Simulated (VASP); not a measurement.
# Hf4F in VASP: a series of runs

Hf4F is run at these levels: PBE; tasks: single point.

Everything below comes from runs of VASP 6.6.1. Logs are shortened: lines on timing, memory, paths and dates and some standing lists are left out, and cuts for length are marked.

### 1 The cell of the first run

The cell holds a slab with vacuum, 5 atoms: a = 3.205 Å, b = 3.205 Å, c = 24.528 Å, α = 90.00°, β = 90.00°, γ = 120.00°.

### 2 Single point, PBE

INCAR reads:

```
SYSTEM = Hf4F
  PREC = Accurate
  ENCUT = 640
  EDIFF = 1E-6
  ISMEAR = 0
  SIGMA = 0.1
  LREAL = .False.
  LASPH = .True.
  NELM = 300
  ALGO = Normal
  ISIF = 2
  LWAVE = .False.
  LCHARG = .True.
  LDIPOL = .True.
  IDIPOL = 3
  DIPOL = 0.5 0.5 0.369
  GGA = PE
  LVHAR = .True.
  LVACPOTAV = .True.
  NBANDS = 32
  GGA_COMPAT = .False.
  NELMDL = -8
  AMIX = 0.1
  BMIX = 1E-4
  AMIX_MAG = 0.4
  BMIX_MAG = 1E-4
  KPAR = 4
```

KPOINTS reads:

```
Automatic mesh
0
Gamma
  9 9 1
  0 0 0
```

POSCAR reads:

```
Hf4F
1.0
    3.2048170381      0.0000000000      0.0000000000
   -1.6024085190      2.7754529695      0.0000000000
    0.0000000000      0.0000000000     24.5281466259
Hf F
4 1
Direct
    0.6666666667      0.3333333333      0.1630779553
    0.3333333333      0.6666666667      0.2663815885
    0.6666666667      0.3333333333      0.3732987945
    0.3333333333      0.6666666667      0.4699966451
    1.0000000000      0.0000000000      0.5706972826
```

Potentials or basis: VASP PAW PBE potentials, release 64 (Hf_pv, F).

Run with:

```
$ cat potpaw_PBE.64/Hf_pv/POTCAR potpaw_PBE.64/F/POTCAR > POTCAR
$ mpirun -np 4 vasp_std > vasp.out
```

OUTCAR:

```text
SYSTEM = Hf4F
   PREC = Accurate
   ENCUT = 640
   EDIFF = 1E-6
   ISMEAR = 0
   LREAL = .False.
   LASPH = .True.
   NELM = 300
   ISIF = 2
   GGA = PE
   NELMDL = -8
   AMIX = 0.1
   AMIX_MAG = 0.4

 ion  position               nearest neighbor table
   1  0.667  0.333  0.163-   2 3.14   2 3.14   2 3.14
   2  0.333  0.667  0.266-   1 3.14   1 3.14   1 3.14   3 3.21   3 3.21   3 3.21
   3  0.667  0.333  0.373-   4 3.01   4 3.01   4 3.01   2 3.21   2 3.21   2 3.21
   4  0.333  0.667  0.470-   3 3.01   3 3.01   3 3.01
   5  0.000  0.000  0.571-

  LATTYP: Found a hexagonal cell.
 ALAT       =     3.2048170381
 C/A-ratio  =     7.6535247829

  Lattice vectors:

 A1 = (   3.2048170381,   0.0000000000,   0.0000000000)
 A2 = (  -1.6024085190,   2.7754529695,   0.0000000000)
 A3 = (   0.0000000000,   0.0000000000,  24.5281466259)

Analysis of symmetry for initial positions (statically):
=====================================================================
 Subroutine PRICEL returns:
 Original cell was already a primitive cell.

 Routine SETGRP: Setting up the symmetry group for a
 hexagonal supercell.

 Subroutine GETGRP returns: Found  6 space group operations
 (whereof  6 operations were pure point group operations)
 out of a pool of 24 trial point group operations.

The static configuration has the point symmetry C_3v.

Analysis of symmetry for dynamics (positions and initial velocities):
=====================================================================
 Subroutine PRICEL returns:
 Original cell was already a primitive cell.

 Routine SETGRP: Setting up the symmetry group for a
 hexagonal supercell.

 Subroutine GETGRP returns: Found  6 space group operations
 (whereof  6 operations were pure point group operations)
 out of a pool of 24 trial point group operations.

The dynamic configuration has the point symmetry C_3v.

 Subroutine INISYM returns: Found  6 space group operations
 (whereof  6 operations are pure point group operations),
 and found     1 'primitive' translations

----------------------------------------------------------------------------------------

                                     Primitive cell

  volume of cell :     218.1734

  direct lattice vectors                    reciprocal lattice vectors
     3.204817038  0.000000000  0.000000000     0.312030293  0.180150774  0.000000000
    -1.602408519  2.775452969  0.000000000     0.000000000  0.360301548  0.000000000
     0.000000000  0.000000000 24.528146626     0.000000000  0.000000000  0.040769489

  length of vectors
     3.204817038  3.204817038 24.528146626     0.360301548  0.360301548  0.040769489

  position of ions in fractional coordinates (direct lattice)
     0.666666667  0.333333333  0.163077955
     0.333333333  0.666666667  0.266381589
     0.666666667  0.333333333  0.373298795
     0.333333333  0.666666667  0.469996645
     0.000000000  0.000000000  0.570697283

  ion indices of the primitive-cell ions
   primitive index   ion index
                 1           1
                 2           2
                 3           3
                 4           4
                 5           5

----------------------------------------------------------------------------------------

 KPOINTS: Automatic mesh

Automatic generation of k-mesh.
 Grid dimensions read from file:
 generate k-points for:    9    9    1

 Generating k-lattice:

  Cartesian coordinates                     Fractional coordinates (reciprocal lattice)
     0.034670033  0.020016753  0.000000000     0.111111111 -0.000000000  0.000000000
     0.000000000  0.040033505  0.000000000     0.000000000  0.111111111  0.000000000
     0.000000000  0.000000000  0.040769489     0.000000000  0.000000000  1.000000000

  Length of vectors
     0.040033505  0.040033505  0.040769489

  Shift w.r.t. Gamma in fractional coordinates (k-lattice)
     0.000000000  0.000000000  0.000000000

 Subroutine IBZKPT returns following result:
 ===========================================

 Found     12 irreducible k-points:

 Following reciprocal coordinates:
            Coordinates               Weight
  0.000000  0.000000  0.000000      1.000000
  0.111111 -0.000000  0.000000      6.000000
  0.222222 -0.000000  0.000000      6.000000
  0.333333 -0.000000  0.000000      6.000000
  0.444444 -0.000000  0.000000      6.000000
  0.111111  0.111111  0.000000      6.000000
  0.222222  0.111111  0.000000     12.000000
  0.333333  0.111111  0.000000     12.000000
  0.444444  0.111111  0.000000      6.000000
  0.222222  0.222222  0.000000      6.000000
  0.333333  0.222222  0.000000     12.000000
  0.333333  0.333333  0.000000      2.000000
   k-points           NKPTS =     12   k-points in BZ     NKDIM =     12   number of bands    NBANDS=     32
   number of dos      NEDOS =    301   number of ions     NIONS =      5
   total plane-waves  NPLWV = 164640
   dimension x,y,z NGX =    28 NGY =   28 NGZ =  210
   dimension x,y,z NGXF=    56 NGYF=   56 NGZF=  420
   ions per type =               4   1
   NGX,Y,Z   is equivalent  to a cutoff of  14.52, 14.52, 14.23 a.u.
   NGXF,Y,Z  is equivalent  to a cutoff of  29.05, 29.05, 28.47 a.u.
 SYSTEM =  Hf4F
   PREC   = accura    normal or accurate (medium, high low for compatibility)
   ISTART =      0    job   : 0-new  1-cont  2-samecut
   ICHARG =      2    charge: 1-file 2-atom 10-const
   ISPIN  =      1    spin polarized calculation?
   LNONCOLLINEAR =      F non collinear calculations
   LSORBIT =      F    spin-orbit coupling
   LASPH  =      T    aspherical Exc in radial PAW
   ENCUT  =  640.0 eV  47.04 Ry    6.86 a.u.   6.61  6.61 50.60*2*pi/ulx,y,z
   NELM   =    300;   NELMIN=  2; NELMDL= -8     # of ELM steps
   EDIFF  = 0.1E-05   stopping-criterion for ELM
   LREAL  =      F    real-space projection
   EDIFFG = 0.1E-04   stopping-criterion for IOM
   NSW    =      0    number of steps for IOM
   IBRION =     -1    ionic relax: 0-MD 1-quasi-New 2-CG
   NFREE  =      0    steps in history (QN), initial steepest desc. (CG)
   ISIF   =      2    stress and relaxation
   ISYM   =      2    0-nonsym 1-usesym 2-fastsym
   POTIM  = 0.5000    time-step for ionic-motion
   TEBEG  =    0.0;   TEEND  =   0.0 temperature during run
   PSTRESS=    0.0 pullay stress
   NELECT =      47.0000    total number of electrons
   NUPDOWN=      -1.0000    fix difference up-down
   EMIN   =  10.00;   EMAX   =-10.00  energy-range for DOS
   EFERMI =   0.00;   METHOD = LEGACY
   ISMEAR =     0;   SIGMA  =   0.10  broadening in eV -4-tet -1-fermi 0-gaus
   EFERMI_NEDOS =   21; number of points for ismear=-14 and -15
   IALGO  =     38    algorithm
   IMIX   =      4    mixing-type and parameters
     AMIX     =   0.10;   BMIX     =  0.00
     AMIX_MAG =   0.40;   BMIX_MAG =  0.00
  volume/ion in A,a.u.               =      43.63       294.46
  Fermi-wavevector in a.u.,A,eV,Ry     =   0.981387  1.854552 13.104041  0.963120
  Thomas-Fermi vector in A             =   2.112389
   LORBIT       =      0    0 simple, 1 ext, 2 COOP (PROOUT), +10 PAW based schemes
   GGA     = PE    functional components
   LHFCALC =     F    Hartree Fock is set to
   AEXX    =    0.0000 exact exchange contribution
   IVDW    =     0    specifies the selected vdW correction
   LEPSILON=     F    determine dielectric tensor
   LRPA    =     F    only Hartree local field effects (RPA)
 non-spin polarized calculation
 Gauss-broadening in eV      SIGMA  =   0.10
  energy-cutoff  :      640.00
  volume of cell :      218.17
 maximum number of plane-waves:      8117
 NGX is ok and might be reduce to    28

 dipolmoment           0.000000      0.000000     -0.062691 electrons x Angstroem

 number of electron      47.0000002 magnetization

 dipolmoment           0.000000      0.000000      0.295361 electrons x Angstroem

 Free energy of the ion-electron system (eV)
  ---------------------------------------------------
  ext. energy  EPLUGINS =         0.00000000
  ---------------------------------------------------
  free energy    TOTEN  =       -41.50597487 eV

  energy without entropy =      -41.47200748  energy(sigma->0) =      -41.48899118

 E-fermi :  -2.1204     XC(G=0):  -5.8801

 val. band max:       -2.1226140381   @ k =   0.3333   0.2222   0.0000
 cond. band min:      -2.1189749702   @ k =   0.1111  -0.0000   0.0000
 fundamental gap:      0.0036390678
 Fermi energy:        -2.1203514112

 k-point     1 :       0.0000    0.0000    0.0000
  band No.  band energies     occupation
      1     -33.4458      2.00000
      2     -33.2434      2.00000
      3     -32.9809      2.00000
      4     -32.9809      2.00000
      5     -32.7426      2.00000
      6     -32.7426      2.00000
[... 24 lines left out ...]
     31      -0.3920      0.00000
     32      -0.3920      0.00000

 k-point     2 :       0.1111   -0.0000    0.0000
  band No.  band energies     occupation
      1     -33.4310      2.00000
      2     -33.2298      2.00000
      3     -33.0514      2.00000
      4     -32.9965      2.00000
      5     -32.8202      2.00000
      6     -32.7581      2.00000
[... 24 lines left out ...]
     31      -0.4541      0.00000
     32      -0.1192      0.00000

 k-point     3 :       0.2222   -0.0000    0.0000
  band No.  band energies     occupation
      1     -33.3973      2.00000
      2     -33.2197      2.00000
      3     -33.1948      2.00000
      4     -33.0357      2.00000
      5     -32.9832      2.00000
      6     -32.7971      2.00000
[... 24 lines left out ...]
     31       0.1262      0.00000
     32       0.2606      0.00000

 k-point     4 :       0.3333   -0.0000    0.0000
  band No.  band energies     occupation
      1     -33.4184      2.00000
      2     -33.3445      2.00000
      3     -33.1809      2.00000
      4     -33.1445      2.00000
      5     -33.0799      2.00000
      6     -32.8410      2.00000
[... 234 lines left out ...]
     31       0.6614      0.00000
     32       0.9282      0.00000

 k-point    11 :       0.3333    0.2222    0.0000
  band No.  band energies     occupation
      1     -33.4570      2.00000
      2     -33.3194      2.00000
      3     -33.2515      2.00000
      4     -33.2127      2.00000
      5     -33.1284      2.00000
      6     -33.0131      2.00000
[... 24 lines left out ...]
     31       0.9138      0.00000
     32       1.4536      0.00000

 k-point    12 :       0.3333    0.3333    0.0000
  band No.  band energies     occupation
      1     -33.3889      2.00000
      2     -33.3613      2.00000
      3     -33.3101      2.00000
      4     -33.1423      2.00000
      5     -33.1232      2.00000
      6     -33.1183      2.00000
[... 24 lines left out ...]
     31       1.0069      0.00000
     32       1.5998      0.00000

------------------------ aborting loop because EDIFF is reached ----------------------------------------

  FORCE on cell =-STRESS in cart. coord.  units (eV):
  Direction    XX          YY          ZZ          XY          YZ          ZX
  --------------------------------------------------------------------------------------
  -------------------------------------------------------------------------------------
  Total       -1.1956464     -1.1956464    -10.2772217     -0.0000000      0.0000000     -0.0000000
  in kB       -8.7803436     -8.7803436    -75.4717567     -0.0000000      0.0000000     -0.0000000
  external PRESSURE =     -31.0108146 kB  Pullay stress =       0.0000000 kB

 VOLUME and BASIS-vectors are now :
 -----------------------------------------------------------------------------
  energy-cutoff  :      640.00
  volume of cell :      218.17
      direct lattice vectors                 reciprocal lattice vectors
     3.204817038  0.000000000  0.000000000     0.312030293  0.180150774  0.000000000
    -1.602408519  2.775452969  0.000000000     0.000000000  0.360301548  0.000000000
     0.000000000  0.000000000 24.528146626     0.000000000  0.000000000  0.040769489

 POSITION                                       TOTAL-FORCE (eV/Angst)
 -----------------------------------------------------------------------------------
      1.60241      0.92515      4.00000        -0.000000      0.000000      0.714268
     -0.00000      1.85030      6.53385         0.000000      0.000000     -0.736930
      1.60241      0.92515      9.15633        -0.000000     -0.000000     -0.202585
     -0.00000      1.85030     11.52815         0.000000     -0.000000      3.881607
      0.00000      0.00000     13.99815        -0.000000     -0.000000     -3.656358
 -----------------------------------------------------------------------------------
    total drift:                               -0.000000     -0.000000     -0.000178

  FREE ENERGIE OF THE ION-ELECTRON SYSTEM (eV)
  ---------------------------------------------------
  free  energy   TOTEN  =       -41.5059748701 eV

  energy  without entropy=      -41.4720074818  energy(sigma->0) =      -41.48899118

 vacuum level on the upper side and lower side of the slab         8.269         2.260
```

Wall time 8.9 min (4 MPI ranks of Intel Xeon Platinum 8259CL at 2.50GHz (Skylake/Cascade Lake), shared host); peak memory 0.45 GiB.

What came out:

```
Free energy            : -41.5060 eV
Largest force          : 3.882 eV/Å
Band gap on the k mesh : zero (an odd number of electrons rules out a gap without spin polarisation)
```

Forces in eV/Å, atoms in the order of the input:
```
Hf   0.000  0.000  0.714
Hf   0.000  0.000 -0.737
Hf   0.000  0.000 -0.203
Hf   0.000  0.000  3.882
F    0.000  0.000 -3.656
```

Levels at points of the mesh, in eV from the Fermi level:
| k point | band 19 | band 20 | band 21 | band 22 | band 23 | band 24 | band 25 | band 26 | band 27 | band 28 |
| --- | --- | --- | --- | --- | --- | --- | --- | --- | --- | --- |
| (0.00, 0.00, 0.00) | -0.26 | -0.26 | -0.12 | 0.27 | 0.70 | 0.96 | 0.96 | 1.16 | 1.16 | 1.29 |

Caveat: spin-orbit coupling is left out, which moves the levels of the heavy elements.

[end of part 1 of 2]
